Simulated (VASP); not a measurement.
# PtSe2 in VASP: notebook, part 2 of 2

VASP 6.6.1.

## Step 4: Single point, r2SCAN, non-collinear spin, zero start, spin-orbit coupling

This run uses another cell than the first one.

POSCAR

```
PtSe2
1.0
    3.7027871645      0.0000000000      0.0000000000
   -1.8513935822      3.2067077492      0.0000000000
    0.0000000000      0.0000000000     30.0620632936
Pt Se
1 2
Direct
    0.0000000000      0.0000000000      0.2993806484
    0.3333333333      0.6666666667      0.3432359925
    0.6666666667      0.3333333333      0.2555253042
```

INCAR.step1

```
SYSTEM = PtSe2
  PREC = Accurate
  ENCUT = 520
  ISMEAR = 0
  SIGMA = 0.01
  LREAL = .FALSE.
  LASPH = .TRUE.
  NELM = 150
  MAGMOM = 0 0 0 0 0 0 0 0 0
  LSORBIT = .TRUE.
  GGA_COMPAT = .FALSE.
  LMAXMIX = 4
  LDIPOL = .TRUE.
  IDIPOL = 3
  DIPOL = 0.5 0.5 0.299
  NBANDS = 35
  GGA = PE
  ALGO = Normal
  EDIFF = 1E-4
  LWAVE = .TRUE.
  LCHARG = .FALSE.
```

INCAR.step2

```
SYSTEM = PtSe2
  PREC = Accurate
  ENCUT = 520
  EDIFF = 1E-6
  ISMEAR = 0
  SIGMA = 0.01
  LREAL = .FALSE.
  LASPH = .TRUE.
  NELM = 150
  ALGO = Normal
  ISIF = 2
  LWAVE = .FALSE.
  LCHARG = .TRUE.
  MAGMOM = 0 0 0 0 0 0 0 0 0
  LORBIT = 11
  LSORBIT = .TRUE.
  GGA_COMPAT = .FALSE.
  LORBMOM = .TRUE.
  LMAXMIX = 4
  LDIPOL = .TRUE.
  IDIPOL = 3
  DIPOL = 0.5 0.5 0.299
  METAGGA = R2SCAN
  LMIXTAU = .TRUE.
  LVHAR = .TRUE.
  LVACPOTAV = .TRUE.
  NBANDS = 35
  ISTART = 1
```

KPOINTS

```
regular mesh
0
G
  12 12 1
  0 0 0
```

Potentials or basis: VASP PAW PBE potentials, release 64 (Pt, Se).

Launch:

```
cat potpaw_PBE.64/Pt/POTCAR potpaw_PBE.64/Se/POTCAR > POTCAR
cp INCAR.step1 INCAR
mpirun -np 1 vasp_ncl > vasp.out
cp INCAR.step2 INCAR
mpirun -np 1 vasp_ncl > vasp.out
```

OUTCAR:

```text
SYSTEM = PtSe2
   PREC = Accurate
   ENCUT = 520
   EDIFF = 1E-6
   ISMEAR = 0
   LREAL = .FALSE.
   LASPH = .TRUE.
   NELM = 150
   ISIF = 2
   LORBIT = 11
   LSORBIT = .TRUE.
   METAGGA = R2SCAN
   ISTART = 1

 ion  position               nearest neighbor table
   1  0.000  0.000  0.299-   2 2.51   2 2.51   2 2.51   3 2.51   3 2.51   3 2.51
   2  0.333  0.667  0.343-   1 2.51   1 2.51   1 2.51
   3  0.667  0.333  0.256-   1 2.51   1 2.51   1 2.51

  LATTYP: Found a hexagonal cell.
 ALAT       =     3.7027871645
 C/A-ratio  =     8.1187662045

  Lattice vectors:

 A1 = (   3.7027871645,   0.0000000000,   0.0000000000)
 A2 = (  -1.8513935822,   3.2067077492,   0.0000000000)
 A3 = (   0.0000000000,   0.0000000000,  30.0620632936)
[... 1026 lines left out ...]
     0.0000000     0.0000000     0.0000000     0.0000000     0.0000000     0.0000000     0.0000000
     0.0000000     0.0000000     0.0000000     0.0000000     0.0000000     0.0000000     0.0000000
     0.0000000     0.0000000     0.0000000     0.0000000     0.0000000     0.0000000     0.0000000
     0.0000000     0.0000000     0.0000000     0.0000000     0.0000000     0.0000000     0.0000000
     0.0000000     0.0000000     0.0000000     0.0000000     0.0000000     0.0000000     0.0000000

 total charge

# of ion       s       p       d       tot
------------------------------------------
    1        0.674   0.719   7.955   9.348
    2        1.474   2.299   0.058   3.830
    3        1.474   2.299   0.058   3.830
--------------------------------------------------
tot          3.622   5.316   8.070  17.009

 magnetization (x)

# of ion       s       p       d       tot
------------------------------------------
    1        0.000   0.000   0.000   0.000
    2        0.000   0.000  -0.000   0.000
    3        0.000   0.000  -0.000  -0.000
--------------------------------------------------
tot          0.000   0.000  -0.000   0.000

 magnetization (y)

# of ion       s       p       d       tot
------------------------------------------
    1        0.000   0.000   0.000   0.000
    2       -0.000   0.000   0.000  -0.000
    3       -0.000   0.000   0.000  -0.000
--------------------------------------------------
tot         -0.000   0.000   0.000  -0.000

 magnetization (z)

# of ion       s       p       d       tot
------------------------------------------
    1        0.000   0.000  -0.000  -0.000
    2       -0.000   0.000   0.000  -0.000
    3       -0.000   0.000   0.000  -0.000
--------------------------------------------------
tot         -0.000   0.000   0.000  -0.000
```

OUTCAR.step1:

```text
SYSTEM = PtSe2
   PREC = Accurate
   ENCUT = 520
   ISMEAR = 0
   LREAL = .FALSE.
   LASPH = .TRUE.
   NELM = 150
   LSORBIT = .TRUE.
   GGA = PE
[... 1016 lines left out ...]
     0.0000000     0.0000000     0.0000000     0.0000000     0.0000000     0.0000000     0.0000000
     0.0000000     0.0000000     0.0000000     0.0000000     0.0000000     0.0000000     0.0000000
     0.0000000     0.0000000     0.0000000     0.0000000     0.0000000     0.0000000     0.0000000
     0.0000000     0.0000000     0.0000000     0.0000000     0.0000000     0.0000000     0.0000000
     0.0000000     0.0000000     0.0000000     0.0000000     0.0000000     0.0000000     0.0000000

=======================================================================

 ========================================================
```

OSZICAR.step1:

```text
N       E                     dE             d eps       ncg     rms          rms(c)
DAV:   1     0.178297052226E+03    0.17830E+03   -0.65682E+03  1362   0.879E+02
DAV:   2     0.106256303970E+02   -0.16767E+03   -0.15259E+03  2074   0.160E+02
DAV:   3    -0.149766598580E+02   -0.25602E+02   -0.25314E+02  1718   0.732E+01
DAV:   4    -0.155645418618E+02   -0.58788E+00   -0.58516E+00  1651   0.129E+01
DAV:   5    -0.155762271900E+02   -0.11685E-01   -0.11678E-01  1744   0.179E+00    0.141E+01
DAV:   6    -0.148816381818E+02    0.69459E+00   -0.46317E+00  1526   0.206E+01    0.822E+00
DAV:   7    -0.147311626145E+02    0.15048E+00   -0.12395E+00  1451   0.112E+01    0.423E+00
DAV:   8    -0.146969323140E+02    0.34230E-01   -0.81774E-02  1575   0.219E+00    0.142E+00
DAV:   9    -0.146828440497E+02    0.14088E-01   -0.35358E-02  1583   0.183E+00    0.318E-01
DAV:  10    -0.146833181787E+02   -0.47413E-03   -0.64129E-03  1668   0.474E-01    0.186E-01
DAV:  11    -0.146833057332E+02    0.12446E-04   -0.32234E-04  1611   0.140E-01
   1 F= -.14683306E+02 E0= -.14683306E+02  d E =-.887940E-45  mag=     0.0000    -0.0000     0.0000
```

Wall time 2.4 h (1 thread of Oxide Virtual Turin-like, shared host); peak memory 1.6 GiB.

What came out:

```yaml
Free_energy: -81.8289 eV
Largest_force: 0.037 eV/Å
Net_moment: 0.00 μB per cell
Valence_electrons_inside_the_program's_atomic_spheres: Pt 9.35; Se 3.83
```

Forces on the atoms (eV/Å):
```
Pt   0.000  0.000  0.000
Se   0.000  0.000  0.037
Se   0.000  0.000 -0.037
```

Moments on the atoms (μB; x, y, z):
```
Pt  0.00 0.00 0.00
Se  0.00 0.00 0.00
Se  0.00 0.00 0.00
```

Caveat: the PAW data sets were made with another functional, which shifts forces and pressure a little.

## Step 5: Overview

```tsv
level	spin	cell	k mesh	grid for exact exchange (PRECFOCK)	share of exact exchange	screening parameter	moment (μB)	largest force (eV/Å)
HSE06	off	a = 3.740, b = 3.740, c = 30.062 Å, angles 90.0, 90.0, 120.0°, 3 atoms, atomic positions A	6 × 6 × 1	Normal	0.25	0.2079 1/Å	-	0.28
r2SCAN	non-collinear, zero start, SOC	a = 3.777, b = 3.777, c = 30.062 Å, angles 90.0, 90.0, 120.0°, 3 atoms, atomic positions B	12 × 12 × 1	-	-	-	0.00	0.04
r2SCAN	non-collinear, zero start, SOC	a = 3.703, b = 3.703, c = 30.062 Å, angles 90.0, 90.0, 120.0°, 3 atoms, atomic positions C	12 × 12 × 1	-	-	-	0.00	0.04
```

Alike in all rows: task single point; potentials or basis VASP PAW PBE potentials, release 64 (Pt, Se); cutoff (eV) 520; smearing gaussian 0.01 eV.

Caveats: the PAW data sets were made with another functional, which shifts forces and pressure a little.

Absolute energies hang on the potentials; compare differences alone.
